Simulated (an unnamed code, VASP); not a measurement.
**Two plane-wave programs on LiF**

INCAR

```
ALGO = Normal
EDIFF = 1E-6
ENCUT = 750
GGA = PE
GGA_COMPAT = False
ISIF = 2
ISMEAR = 0
LASPH = True
LCHARG = False
LREAL = False
LWAVE = False
NBANDS = 12
NELM = 120
PREC = Accurate
SIGMA = 0.1
```

File KPOINTS:

```
k-points
0
Gamma
  8 8 8
```

POSCAR

```
LiF
1.0
    0.0000000000      2.2317389608      2.2317389608
    2.2317389608      0.0000000000      2.2317389608
    2.2317389608      2.2317389608      0.0000000000
Li F
1 1
Direct
    0.0000000000      0.0000000000      0.0000000000
    0.5000000000      0.5000000000      0.5000000000
```

Input for the unnamed code:

```yaml
crystal:
  lattice:
    - [0.0, 2.2317389608, 2.2317389608]
    - [2.2317389608, 0.0, 2.2317389608]
    - [2.2317389608, 2.2317389608, 0.0]
  atoms:
    - { symbol: Li, position: [0.0, 0.0, 0.0] }
    - { symbol: F, position: [0.5, 0.5, 0.5] }
basis:
  ecutwfc: 420
kpoints:
  mp_grid: { grid: [8, 8, 8] }
hamiltonian:
  xc: pbe
scf:
  occupations: { method: gaussian, width: 0.1 }
output:
  forces: true
  stress: true
  eigenvalues: true
```

Alike in both runs: task single point; functional PBE; k mesh 8 × 8 × 8; occupations gaussian, width 0.1 eV; no spin polarisation.

|  | VASP | unnamed code |
| --- | --- | --- |
| version | VASP 6.6.1 | unnamed code |
| potentials or method | VASP PAW PBE potentials, release 64 (Li_sv, F) | scalar-relativistic, plane waves, PAW |
| plane-wave cutoff (eV) | 750 | 420 |
| valence electrons in the cell | 10 | 10 |

The unnamed code gave:

```
gap on the k mesh at the Fermi level (eV) : 6.82
least direct gap on the mesh (eV)         : 6.82
pressure (GPa)                            : -10.5
```

**Question.** Which values does VASP return?

**Answer.** gap on the k mesh at the Fermi level (eV): 6.82; least direct gap on the mesh (eV): 6.82; pressure (GPa): -11.0.

How long it took:

|  | unnamed code | VASP |
| --- | --- | --- |
| wall time | 4.7 s | not given |
| run on | 1 thread | 1 core |
| processor | not recorded | Intel Xeon 8259CL |
| launch command | `dft run input.yaml --threads 1 --pin off --max-ram 1331MiB --backend cpu --events-out ev --progress --plain --runs-dir out` | `mpirun -np 1 vasp_std > vasp.out` |

Each time is that of a single run on a shared host, so it is rough. A run may also have computed things that aren't shown. The unnamed code was a development build.
